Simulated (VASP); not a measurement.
## Co: single point with HSE06

The system is Co.

```
Co
1.0
     0.00000    1.74770    1.74770
     1.74770    0.00000    1.74770
     1.74770    1.74770    0.00000
Co
1
Cartesian
  0.0000 0.0000 0.0000
```

This isn't the form of Co at room conditions, which is hcp.

```yaml
Program: VASP 6.6.1
Task: single point
Functional: HSE06
Potentials_or_basis: VASP PAW PBE potentials, release 64 (Co)
Cutoff: 520 eV
k_mesh: 6 × 6 × 6
Occupations: fermi-dirac, width 0.1 eV
Spin: no spin polarisation
```

```
Pressure               : -14.8 GPa
Band gap on the k mesh : zero (an odd number of electrons rules out a gap without spin polarisation)
```

Levels at points of the mesh, in eV from the Fermi level:
| k point | band 1 | band 2 | band 3 | band 4 | band 5 | band 6 | band 7 | band 8 | band 9 |
| --- | --- | --- | --- | --- | --- | --- | --- | --- | --- |
| (0.00, 0.00, 0.00) | -9.61 | -2.11 | -2.11 | -2.11 | -1.81 | -1.81 | 24.80 | 29.85 | 29.85 |
| (0.50, 0.00, 0.00) | -5.26 | -2.90 | -2.90 | 0.30 | 0.49 | 0.49 | 8.43 | 23.39 | 27.52 |
| (0.50, 0.50, 0.00) | -5.91 | -4.56 | -0.84 | 1.26 | 1.26 | 3.42 | 11.64 | 16.95 | 16.95 |

Wall time 9.1 min on 1 thread of Intel Xeon 8259CL (shared host), peak memory 0.22 GiB.

Caveat: the k points lie up to 0.52 Å⁻¹ apart, too coarse for converged energies and pressures of a metal; the PAW data sets were made with another functional, which shifts forces and pressure a little; the run has no spin polarisation. Spin polarisation is off, so any magnetic state and its effect on volume and gap are missing.
